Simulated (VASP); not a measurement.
# LiAl32 (a cell with a defect) in VASP: single point with PBE+D3(BJ)

Aim: the single point of LiAl32 (a cell with a defect) with PBE+D3(BJ).

Program: VASP 6.6.1. These are calculated values, not measurements. Logs are shortened: lines on timing, memory, paths and dates and some standing lists are left out, and cuts for length are marked.

## (1) The cell of the first run

The cell holds a defect, 33 atoms: a = 8.100 Å, b = 8.100 Å, c = 8.100 Å, α = 90.00°, β = 90.00°, γ = 90.00°.

## (2) Single point, PBE+D3(BJ)

Input file INCAR:

```
PREC = Accurate
ENCUT = 520
EDIFF = 1E-7
ISMEAR = 0
SIGMA = 0.15
LREAL = Auto
LASPH = T
NELM = 80
ALGO = Normal
ISIF = 2
LWAVE = F
LCHARG = T
GGA = PE
IVDW = 12
LELF = T
LVHAR = T
NBANDS = 72
```

Input file KPOINTS:

```
Automatic mesh
0
Gamma
  2 2 2
```

Input file POSCAR:

```
LiAl32
1.0
    8.1000000000      0.0000000000      0.0000000000
    0.0000000000      8.1000000000      0.0000000000
    0.0000000000      0.0000000000      8.1000000000
Al Li
32 1
Direct
    0.5616881481     -0.0607554321     -0.0005027160
    0.7405481481      0.2440404938      0.0001074074
    0.7610945679     -0.0041260494      0.2590180247
    0.0090553086      0.0059351852      0.0000727160
    0.1887180247      0.3109946914     -0.0004906173
    0.4938880247      0.4903903704      0.0001077778
    0.7696800000      0.7301106173      0.0001476543
    0.2507498765      0.0007979012      0.2629439506
    0.4996038272      0.2495846914      0.2633023457
    0.7467980247      0.4968014815      0.2536414815
    0.5075571605     -0.0074671605      0.5001546914
    0.7479479012      0.2489927160      0.5000706173
    0.7613933333     -0.0041359259      0.7408624691
   -0.0196543210      0.5197602469      0.0001455556
    0.2561620988      0.7592774074      0.0000740741
   -0.0109532099      0.2541717284      0.2588438272
    0.2459001235      0.5109897531      0.2588044444
    0.5041970370      0.7391493827      0.2586711111
    0.0024453086      0.0010864198      0.5000735802
    0.2426050617      0.2576293827      0.5001566667
    0.4989583951      0.4980319753      0.5000706173
    0.7551322222      0.7449218519      0.5000293827
    0.2508995062      0.0009443210      0.7377650617
    0.4994490123      0.2494250617      0.7373732099
    0.7468111111      0.4968129630      0.7465071605
    0.0033982716      0.7533455556      0.2536254321
   -0.0050422222      0.5051128395      0.5000311111
    0.2511654321      0.7523356790      0.5000755556
   -0.0112348148      0.2541767901      0.7410485185
    0.2458924691      0.5112813580      0.7410861728
    0.5042023457      0.7388601235      0.7412159259
    0.0033909877      0.7533359259      0.7465212346
    0.3756225926      0.1254896296      0.0008844444
```

Potentials or basis: VASP PAW PBE potentials, release 64 (Al, Li_sv).

Launch:

```sh
$ cat potpaw_PBE.64/Al/POTCAR potpaw_PBE.64/Li_sv/POTCAR > POTCAR
$ mpirun -np 1 vasp_std > vasp.out
```

OUTCAR:

```text
PREC = Accurate
   ENCUT = 520
   EDIFF = 1E-7
   ISMEAR = 0
   LREAL = Auto
   LASPH = T
   NELM = 80
   ISIF = 2
   GGA = PE
   IVDW = 12
 IVDW          = 12

 ion  position               nearest neighbor table
   1  0.562  0.939  0.999-  33 2.13   7 2.39  13 2.69  31 2.69   3 2.69  18 2.69   2 2.86  15 2.87
                            24 3.33  23 3.33   9 3.34   8 3.34
   2  0.741  0.244  0.000-   6 2.82   1 2.86  24 2.89   9 2.89  10 2.90  25 2.90   4 2.91  16 2.91
                            29 2.91   3 2.91  13 2.91  14 2.96
   3  0.761  0.996  0.259-   1 2.69  19 2.76  26 2.78  16 2.79  22 2.82  12 2.83  11 2.83   4 2.91
                             2 2.91  18 2.94   9 2.95   7 3.01
   4  0.009  0.006  0.000-  15 2.83   5 2.87  23 2.89   8 2.89  26 2.90  32 2.90  13 2.91   3 2.91
                             2 2.91  16 2.91  29 2.91   7 2.96
   5  0.189  0.311  1.000-  33 2.13  14 2.39  29 2.69  30 2.69  16 2.69  17 2.69   6 2.87   4 2.87
                            23 3.33  24 3.33   8 3.33   9 3.34
   6  0.494  0.490  0.000-   2 2.82   5 2.87  24 2.89   9 2.89  10 2.90  25 2.90  15 2.91  18 2.91
                            17 2.91  31 2.91  30 2.91   7 2.96
   7  0.770  0.730  0.000-   1 2.39  14 2.41  10 2.80  25 2.80  26 2.80  32 2.80   4 2.96   6 2.96
                            18 3.00  31 3.00   3 3.01  13 3.01
   8  0.251  0.001  0.263-  33 2.56  19 2.78  28 2.78  11 2.83  20 2.83  26 2.84   9 2.85  15 2.89
                             4 2.89  16 2.95  18 2.95   5 3.33   1 3.34
   9  0.500  0.250  0.263-  33 2.56  12 2.78  21 2.78  20 2.83  11 2.83  10 2.83   8 2.85   6 2.89
[... 32 lines left out ...]
                            24 2.83   2 2.90   6 2.90  32 2.94
  26  0.003  0.753  0.254-   3 2.78  17 2.78  14 2.80   7 2.80  19 2.83  28 2.83  27 2.83  22 2.83
                             8 2.84   4 2.90  15 2.90  10 2.94
  27  0.995  0.505  0.500-  22 2.75  29 2.82  30 2.82  16 2.82  17 2.82  10 2.83  25 2.83  26 2.83
                            32 2.83  20 2.84  12 2.88  28 2.88
  28  0.251  0.752  0.500-  30 2.76  17 2.76   8 2.78  23 2.79  26 2.83  32 2.83  31 2.83  18 2.83
                            11 2.85  19 2.85  21 2.88  27 2.88
  29  0.989  0.254  0.741-   5 2.69  12 2.76  25 2.78  13 2.79  27 2.82  19 2.83  20 2.83   2 2.91
                             4 2.91  30 2.95  23 2.95  14 3.01
  30  0.246  0.511  0.741-   5 2.69  28 2.76  32 2.78  31 2.79  27 2.82  21 2.83  20 2.83  15 2.91
                             6 2.91  29 2.95  24 2.95  14 3.01
  31  0.504  0.739  0.741-   1 2.69  21 2.76  25 2.78  30 2.79  22 2.82  28 2.83  11 2.83   6 2.91
                            15 2.91  13 2.95  23 2.95   7 3.00
  32  0.003  0.753  0.747-  13 2.78  30 2.78  14 2.80   7 2.80  19 2.83  28 2.83  27 2.83  22 2.83
                            23 2.84   4 2.90  15 2.90  25 2.94
  33  0.376  0.125  0.001-   1 2.13   5 2.13   9 2.56   8 2.56  24 2.56  23 2.57

  LATTYP: Found a simple cubic cell.
 ALAT       =     8.1000000000

  Lattice vectors:

 A1 = (   8.1000000000,   0.0000000000,   0.0000000000)
 A2 = (   0.0000000000,   8.1000000000,   0.0000000000)
 A3 = (   0.0000000000,   0.0000000000,   8.1000000000)

[... 187 lines left out ...]
   EFERMI_NEDOS =   21; number of points for ismear=-14 and -15
   IALGO  =     38    algorithm
   IMIX   =      4    mixing-type and parameters
     AMIX     =   0.40;   BMIX     =  1.00
     AMIX_MAG =   1.60;   BMIX_MAG =  1.00
  volume/ion in A,a.u.               =      16.10       108.68
  Fermi-wavevector in a.u.,A,eV,Ry     =   0.934978  1.766853 11.894002  0.874184
  Thomas-Fermi vector in A             =   2.061839
   LORBIT       =      0    0 simple, 1 ext, 2 COOP (PROOUT), +10 PAW based schemes
   GGA     = PE    functional components
   LHFCALC =     F    Hartree Fock is set to
   AEXX    =    0.0000 exact exchange contribution
   IVDW    =    12    specifies the selected vdW correction
   LEPSILON=     F    determine dielectric tensor
   LRPA    =     F    only Hartree local field effects (RPA)
 non-spin polarized calculation
 Gauss-broadening in eV      SIGMA  =   0.15
  energy-cutoff  :      520.00
  volume of cell :      531.44
 maximum number of plane-waves:     14400
   NGX = 31   NGY = 31   NGZ = 31

 number of electron      98.9999998 magnetization

 Free energy of the ion-electron system (eV)
  ---------------------------------------------------
  ext. energy  EPLUGINS =         0.00000000
  ---------------------------------------------------
  free energy    TOTEN  =      -119.36263469 eV

  energy without entropy =     -119.21262158  energy(sigma->0) =     -119.28762814

 E-fermi :   7.6972     XC(G=0): -10.2122

 val. band max:        7.6501908540   @ k =   0.5000   0.5000   0.5000
 cond. band min:       7.7056969765   @ k =   0.0000   0.0000   0.5000
 fundamental gap:      0.0555061225
 Fermi energy:         7.6972110905

 k-point     1 :       0.0000    0.0000    0.0000
  band No.  band energies     occupation
      1     -38.3691      2.00000
      2      -3.1308      2.00000
      3      -1.0461      2.00000
      4      -1.0184      2.00000
      5      -0.9350      2.00000
      6      -0.9079      2.00000
[... 501 lines left out ...]
     60      11.0834      0.00000
     61      11.2420      0.00000
 [bands above 61 left out]

------------------------ aborting loop because EDIFF is reached ----------------------------------------

 Edisp (eV)  -11.22135

 E8    (eV) :    -5.0129

  FORCE on cell =-STRESS in cart. coord.  units (eV):
  Direction    XX          YY          ZZ          XY          YZ          ZX
  --------------------------------------------------------------------------------------
  -------------------------------------------------------------------------------------
  Total       1.37567     1.36891    -2.58499   -10.78810     0.00093    -0.00051
  in kB       4.14734     4.12696    -7.79318   -32.52375     0.00279    -0.00154
  external pressure =        0.16 kB  Pullay stress =        0.00 kB

 VOLUME and BASIS-vectors are now :
 -----------------------------------------------------------------------------
  energy-cutoff  :      520.00
  volume of cell :      531.44
      direct lattice vectors                 reciprocal lattice vectors
     8.100000000  0.000000000  0.000000000     0.123456790  0.000000000  0.000000000
     0.000000000  8.100000000  0.000000000     0.000000000  0.123456790  0.000000000
     0.000000000  0.000000000  8.100000000     0.000000000  0.000000000  0.123456790

 POSITION                                       TOTAL-FORCE (eV/Angst)
 -----------------------------------------------------------------------------------
      4.54967      7.60788      8.09593         0.008106     -0.026047      0.000452
      5.99844      1.97673      0.00087         0.003720     -0.010091     -0.000444
      6.16487      8.06658      2.09805        -0.001882     -0.009952      0.016271
      0.07335      0.04808      0.00059         0.005722      0.013064      0.001945
      1.52862      2.51906      8.09603        -0.018281      0.011163      0.002261
      4.00049      3.97216      0.00087        -0.010836      0.003729     -0.000050
[... 25 lines left out ...]
      0.02747      6.10202      6.04682        -0.002704     -0.002513     -0.026774
      3.04254      1.01647      0.00716         0.001622      0.007704      0.000932
 -----------------------------------------------------------------------------------
    total drift:                               -0.002605     -0.001298     -0.001308

  FREE ENERGIE OF THE ION-ELECTRON SYSTEM (eV)
  ---------------------------------------------------
  free  energy   TOTEN  =      -130.5839809077 eV

  energy  without entropy=     -130.4339678068  energy(sigma->0) =     -130.50897436
```

OSZICAR:

```text
N       E                     dE             d eps       ncg     rms          rms(c)
DAV:   1     0.168314768272E+03    0.16831E+03   -0.34640E+04  1152   0.112E+03
DAV:   2    -0.100237625275E+03   -0.26855E+03   -0.25167E+03  1360   0.163E+02
DAV:   3    -0.119263550078E+03   -0.19026E+02   -0.18331E+02  1624   0.338E+01
DAV:   4    -0.120403709674E+03   -0.11402E+01   -0.11226E+01  1712   0.644E+00
DAV:   5    -0.120426327836E+03   -0.22618E-01   -0.22610E-01  1512   0.886E-01    0.782E+00
DAV:   6    -0.119679069931E+03    0.74726E+00   -0.76384E-01  1296   0.209E+00    0.455E+00
DAV:   7    -0.119394660762E+03    0.28441E+00   -0.37903E-01  1400   0.148E+00    0.103E+00
DAV:   8    -0.119366356506E+03    0.28304E-01   -0.53435E-02  1448   0.600E-01    0.512E-01
DAV:   9    -0.119363482915E+03    0.28736E-02   -0.38654E-03  1352   0.178E-01    0.378E-01
DAV:  10    -0.119362676023E+03    0.80689E-03   -0.11193E-03  1560   0.841E-02    0.770E-02
DAV:  11    -0.119362642524E+03    0.33499E-04   -0.17985E-04  1568   0.341E-02    0.374E-02
DAV:  12    -0.119362636694E+03    0.58308E-05   -0.25140E-05  1296   0.143E-02    0.151E-02
DAV:  13    -0.119362635573E+03    0.11208E-05   -0.50357E-06  1520   0.599E-03    0.451E-03
DAV:  14    -0.119362635129E+03    0.44388E-06   -0.10462E-06  1536   0.247E-03    0.222E-03
DAV:  15    -0.119362634836E+03    0.29318E-06   -0.92958E-08   792   0.880E-04    0.808E-04
DAV:  16    -0.119362634702E+03    0.13335E-06   -0.17969E-08   792   0.416E-04    0.407E-04
DAV:  17    -0.119362634686E+03    0.16913E-07   -0.35078E-09   792   0.189E-04
   1 F= -.13058398E+03 E0= -.13050897E+03  d E =-.150013E+00
```

It took 6.9 min on 1 thread of AMD EPYC 7R13 (Zen 3), shared host; peak memory 0.53 GiB.

What came out:

```yaml
Free_energy: -130.5840 eV
Largest_force: 0.060 eV/Å
Band_gap_on_the_k_mesh: zero (an odd number of electrons rules out a gap without spin polarisation)
Dispersion_energy_per_atom: -0.340 eV
```

Forces on the atoms (eV/Å):
```
Al   0.008 -0.026  0.000
Al   0.004 -0.010  0.000
Al  -0.002 -0.010  0.016
Al   0.006  0.013  0.002
Al  -0.018  0.011  0.002
Al  -0.011  0.004  0.000
Al  -0.046  0.038  0.001
Al  -0.004 -0.004  0.007
Al   0.001  0.000  0.009
Al   0.003  0.003  0.027
Al   0.009 -0.009  0.001
Al  -0.006  0.013  0.000
Al  -0.004 -0.011 -0.016
Al   0.043 -0.040  0.001
Al   0.015  0.008  0.002
Al   0.003  0.011  0.016
Al  -0.010 -0.002  0.017
Al   0.012  0.002  0.015
Al   0.006 -0.011 -0.001
Al  -0.011  0.008  0.001
Al   0.013 -0.006  0.000
Al  -0.001  0.000  0.000
Al  -0.002 -0.002 -0.012
Al  -0.001 -0.001 -0.010
Al   0.003  0.003 -0.027
Al  -0.003 -0.003  0.026
Al   0.001 -0.001 -0.001
Al  -0.012  0.005  0.000
Al   0.004  0.012 -0.016
Al  -0.011 -0.003 -0.017
Al   0.014  0.003 -0.015
Al  -0.003 -0.003 -0.027
Li   0.002  0.008  0.001
```

Caveat: the k points lie up to 0.39 Å⁻¹ apart, too coarse for converged energies and pressures of a metal; the cutoff is under 1.25 times the usual one of these potentials, so pressure, stress and relaxed cells hold a basis-set (Pulay) error.

The gap in the log of VASP goes by the Fermi energy; the results here count the filled bands.